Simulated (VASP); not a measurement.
# MnZn2Cl2 (Ibam) in VASP: single point with PBE

Aim: the single point of MnZn2Cl2 with PBE.

All numbers are computed with VASP 6.6.1; they aren't measurements. Logs are shortened: lines on timing, memory, paths and dates and some standing lists are left out, and cuts for length are marked.

**1. The cell of the first run**

It takes space group Ibam (No. 72, orthorhombic). Conventional cell: a = 6.343 Å, b = 12.054 Å, c = 5.788 Å, α = 90.00°, β = 90.00°, γ = 90.00°. Cl (site symmetry m) has 2 Mn at 2.28 Å and 5 Zn at 3.01 to 3.14 Å within 3.2 Å. Zn (site symmetry m) has 6 Cl at 3.01 to 3.35 Å and 2 Mn at 3.09 Å and 7 Zn at 3.61 to 4.11 Å within 4.2 Å. Within 3.1 Å of Mn (site symmetry 222) lie 4 Cl at 2.28 Å and 2 Mn at 2.89 Å and 4 Zn at 3.09 Å.

**2. Single point, PBE**

Input file INCAR:

```
SYSTEM = MnZn2Cl2
  ALGO = Normal
  EDIFF = 1E-6
  ENCUT = 520
  GGA = PE
  ISIF = 2
  ISMEAR = -1
  LASPH = .TRUE.
  LCHARG = .FALSE.
  LREAL = .FALSE.
  LWAVE = .FALSE.
  NBANDS = 62
  NELECT = 100.0
  NELM = 100
  PREC = Accurate
  SIGMA = 0.1
```

Input file KPOINTS:

```
k-points
0
G
  4 4 4
  0 0 0
```

Input file POSCAR:

```
MnZn2Cl2
1.0
    0.0000000000      0.0000000000      5.7876100000
    6.3427110000      0.0000000000      0.0000000000
    3.1713550000      6.0271060000     -2.8938050000
Cl Zn Mn
4 4 2
Direct
    0.8948000000      0.2984000000      0.7896000000
    0.1052000000      0.7016000000      0.2104000000
    0.6052000000      0.0880000000      0.2104000000
    0.3948000000      0.9120000000      0.7896000000
    0.1451000000      0.1845000000      0.2902000000
    0.8549000000      0.8155000000      0.7098000000
    0.3549000000      0.4747000000      0.7098000000
    0.6451000000      0.5253000000      0.2902000000
    0.2500000000      0.0000000000      0.0000000000
    0.7500000000      0.0000000000      0.0000000000
```

Potentials or basis: VASP PAW PBE potentials, release 64 (Cl, Zn, Mn_pv).

Command:

```bash
> cat potpaw_PBE.64/Cl/POTCAR potpaw_PBE.64/Zn/POTCAR potpaw_PBE.64/Mn_pv/POTCAR > POTCAR
> mpirun -np 1 vasp_std > vasp.out
```

OUTCAR:

```text
SYSTEM = MnZn2Cl2
   EDIFF = 1E-6
   ENCUT = 520
   GGA = PE
   ISIF = 2
   ISMEAR = -1
   LASPH = .TRUE.
   LREAL = .FALSE.
   NELECT = 100.0
   NELM = 100
   PREC = Accurate

 ion  position               nearest neighbor table
   1  0.895  0.298  0.790-   9 2.28  10 2.28
   2  0.105  0.702  0.210-   9 2.28  10 2.28
   3  0.605  0.088  0.210-   9 2.28  10 2.28
   4  0.395  0.912  0.790-   9 2.28  10 2.28
   5  0.145  0.184  0.290-   9 3.09  10 3.09
   6  0.855  0.816  0.710-   9 3.09  10 3.09
   7  0.355  0.475  0.710-   9 3.09  10 3.09
   8  0.645  0.525  0.290-   9 3.09  10 3.09
   9  0.250  0.000  0.000-   3 2.28   4 2.28   1 2.28   2 2.28  10 2.89  10 2.89   5 3.09   6 3.09
                             7 3.09   8 3.09
  10  0.750  0.000  0.000-   3 2.28   4 2.28   1 2.28   2 2.28   9 2.89   9 2.89   5 3.09   6 3.09
                             7 3.09   8 3.09

  LATTYP: Found a body centered orthorhombic cell.
 ALAT       =     5.7876100000
 B/A-ratio  =     1.0959119567
 C/A-ratio  =     2.0827616235

  Lattice vectors:

 A1 = (   3.1713560000,  -6.0271060000,   2.8938050000)
 A2 = (  -3.1713550000,  -6.0271060000,  -2.8938050000)
 A3 = (   3.1713550000,   6.0271060000,  -2.8938050000)

Analysis of symmetry for initial positions (statically):
=====================================================================
 Subroutine PRICEL returns:
 Original cell was already a primitive cell.

 Routine SETGRP: Setting up the symmetry group for a
 body centered orthorhombic supercell.

 Subroutine GETGRP returns: Found  8 space group operations
 (whereof  4 operations were pure point group operations)
 out of a pool of  8 trial point group operations.

The static configuration has the point symmetry C_2h.
 The point group associated with its full space group is D_2h.

Analysis of symmetry for dynamics (positions and initial velocities):
=====================================================================
 Subroutine PRICEL returns:
 Original cell was already a primitive cell.

 Routine SETGRP: Setting up the symmetry group for a
 body centered orthorhombic supercell.

 Subroutine GETGRP returns: Found  8 space group operations
 (whereof  4 operations were pure point group operations)
 out of a pool of  8 trial point group operations.

[... 115 lines left out ...]
   NFREE  =      0    steps in history (QN), initial steepest desc. (CG)
   ISIF   =      2    stress and relaxation
   ISYM   =      2    0-nonsym 1-usesym 2-fastsym
   POTIM  = 0.5000    time-step for ionic-motion
   TEBEG  =    0.0;   TEEND  =   0.0 temperature during run
   PSTRESS=    0.0 pullay stress
   NELECT =     100.0000    total number of electrons
   NUPDOWN=      -1.0000    fix difference up-down
   EMIN   =  10.00;   EMAX   =-10.00  energy-range for DOS
   EFERMI =   0.00;   METHOD = LEGACY
   ISMEAR =    -1;   SIGMA  =   0.10  broadening in eV -4-tet -1-fermi 0-gaus
   EFERMI_NEDOS =   21; number of points for ismear=-14 and -15
   IALGO  =     38    algorithm
   IMIX   =      4    mixing-type and parameters
     AMIX     =   0.40;   BMIX     =  1.00
     AMIX_MAG =   1.60;   BMIX_MAG =  1.00
  volume/ion in A,a.u.               =      22.12       149.31
  Fermi-wavevector in a.u.,A,eV,Ry     =   1.256359  2.374175 21.475959  1.578438
  Thomas-Fermi vector in A             =   2.390071
   LORBIT       =      0    0 simple, 1 ext, 2 COOP (PROOUT), +10 PAW based schemes
   GGA     = PE    functional components
   LHFCALC =     F    Hartree Fock is set to
   AEXX    =    0.0000 exact exchange contribution
   IVDW    =     0    specifies the selected vdW correction
   LEPSILON=     F    determine dielectric tensor
   LRPA    =     F    only Hartree local field effects (RPA)
 non-spin polarized calculation
  energy-cutoff  :      520.00
  volume of cell :      221.25
 maximum number of plane-waves:      5983
 NGX is ok and might be reduce to    48
   NGX = 21   NGY = 23   NGZ = 27

 number of electron     102.0000000 magnetization

 number of electron      99.9999984 magnetization

 Free energy of the ion-electron system (eV)
  ---------------------------------------------------
  ext. energy  EPLUGINS =         0.00000000
  ---------------------------------------------------
  free energy    TOTEN  =       -32.53694668 eV

  energy without entropy =      -32.19166382  energy(sigma->0) =      -32.36430525

 E-fermi :   2.3941     XC(G=0):  -9.0999

 val. band max:        2.3609739648   @ k =   0.2500   0.0000   0.2500
 cond. band min:       2.4169187458   @ k =   0.2500   0.5000  -0.0000
 fundamental gap:      0.0559447810
 Fermi energy:         2.3941163939

 k-point     1 :       0.0000    0.0000    0.0000
  band No.  band energies     occupation
      1     -45.9806      2.00000
      2     -45.8893      2.00000
      3     -45.7031      2.00000
      4     -45.6927      2.00000
      5     -45.6813      2.00000
      6     -45.6710      2.00000
[... 1159 lines left out ...]
     61       7.1823      0.00000
     62       7.6720      0.00000

------------------------ aborting loop because EDIFF is reached ----------------------------------------

  FORCE on cell =-STRESS in cart. coord.  units (eV):
  Direction    XX          YY          ZZ          XY          YZ          ZX
  --------------------------------------------------------------------------------------
  -------------------------------------------------------------------------------------
  Total      -17.8449935    -15.6771575    -19.7740869      0.0000013      0.0000000      0.0000000
  in kB     -129.2242335   -113.5258840   -143.1937326      0.0000094      0.0000000      0.0000000
  external PRESSURE =    -128.6479500 kB  Pullay stress =       0.0000000 kB

 VOLUME and BASIS-vectors are now :
 -----------------------------------------------------------------------------
  energy-cutoff  :      520.00
  volume of cell :      221.25
      direct lattice vectors                 reciprocal lattice vectors
     0.000000000  0.000000000  5.787610000     0.000000000  0.082958554  0.172782893
     6.342711000  0.000000000  0.000000000     0.157661290 -0.082958541  0.000000000
     3.171355000  6.027106000 -2.893805000     0.000000000  0.165917108  0.000000000

 POSITION                                       TOTAL-FORCE (eV/Angst)
 -----------------------------------------------------------------------------------
      4.39677      4.75900      2.89381        -0.175993     -0.026437      0.000000
      5.11730      1.26810      0.00000         0.175993      0.026437     -0.000000
      1.22541      1.26810      2.89380        -0.175993      0.026437     -0.000000
      8.28865      4.75900     -0.00000         0.175993     -0.026437      0.000000
      2.09056      1.74907      0.00000         0.007699      0.045556      0.000000
      7.42351      4.27804      2.89380        -0.007699     -0.045556     -0.000000
      5.26191      4.27804      0.00000         0.007699     -0.045556     -0.000000
      4.25215      1.74907      2.89380        -0.007699      0.045556      0.000000
      0.00000      0.00000      1.44690        -0.000000      0.000000      0.000000
      0.00000      0.00000      4.34071        -0.000000      0.000000     -0.000000
 -----------------------------------------------------------------------------------
    total drift:                               -0.000000     -0.000000      0.000000

  FREE ENERGIE OF THE ION-ELECTRON SYSTEM (eV)
  ---------------------------------------------------
  free  energy   TOTEN  =       -32.5369466765 eV

  energy  without entropy=      -32.1916638226  energy(sigma->0) =      -32.36430525
```

OSZICAR:

```text
N       E                     dE             d eps       ncg     rms          rms(c)
DAV:   1     0.994330976503E+03    0.99433E+03   -0.48896E+04  2416   0.189E+03
DAV:   2     0.123193820290E+03   -0.87114E+03   -0.83756E+03  2232   0.492E+02
DAV:   3    -0.246838253079E+02   -0.14788E+03   -0.14056E+03  2596   0.179E+02
DAV:   4    -0.363739680890E+02   -0.11690E+02   -0.11456E+02  2560   0.482E+01
DAV:   5    -0.366347443491E+02   -0.26078E+00   -0.25994E+00  2576   0.764E+00    0.265E+01
DAV:   6    -0.664550801605E+02   -0.29820E+02   -0.12631E+02  2722   0.624E+01    0.647E+01
DAV:   7    -0.320353083955E+02    0.34420E+02   -0.46036E+01  2576   0.861E+01    0.117E+01
DAV:   8    -0.328632105279E+02   -0.82790E+00   -0.17365E+01  2576   0.168E+01    0.801E+00
DAV:   9    -0.325352496185E+02    0.32796E+00   -0.15717E+00  2434   0.814E+00    0.245E+00
DAV:  10    -0.325343494468E+02    0.90017E-03   -0.74519E-02  2888   0.161E+00    0.198E+00
DAV:  11    -0.325362732480E+02   -0.19238E-02   -0.93939E-03  3080   0.624E-01    0.114E+00
DAV:  12    -0.325372820630E+02   -0.10088E-02   -0.41065E-03  3010   0.574E-01    0.391E-01
DAV:  13    -0.325369614011E+02    0.32066E-03   -0.25588E-03  2668   0.201E-01    0.233E-01
DAV:  14    -0.325369544179E+02    0.69832E-05   -0.19298E-04  2408   0.655E-02    0.150E-01
DAV:  15    -0.325369473820E+02    0.70359E-05   -0.12196E-04  3206   0.846E-02    0.758E-02
DAV:  16    -0.325369457967E+02    0.15852E-05   -0.46045E-05  2584   0.277E-02    0.359E-02
DAV:  17    -0.325369466765E+02   -0.87975E-06   -0.49027E-06  2118   0.233E-02
   1 F= -.32536947E+02 E0= -.32364305E+02  d E =-.345283E+00
```

Run time: 4.8 min. Hardware: 1 thread of Intel Xeon Platinum 8259CL at 2.50GHz (Skylake/Cascade Lake), shared host; peak memory 0.45 GiB.

What came out:

```
Free energy   : -32.5369 eV
Largest force : 0.178 eV/Å
```

Forces in eV/Å, atoms in the order of the input:
```
Cl  -0.176 -0.026  0.000
Cl   0.176  0.026  0.000
Cl  -0.176  0.026  0.000
Cl   0.176 -0.026  0.000
Zn   0.008  0.046  0.000
Zn  -0.008 -0.046  0.000
Zn   0.008 -0.046  0.000
Zn  -0.008  0.046  0.000
Mn   0.000  0.000  0.000
Mn   0.000  0.000  0.000
```

Caveat: the cell carries a net charge on a neutralising background, which shifts energy and pressure; the cell is charged against a uniform background, so pressure and absolute levels hang on convention; the run has no spin polarisation. Spin polarisation is off, so any magnetic state and its effect on volume and gap are missing.
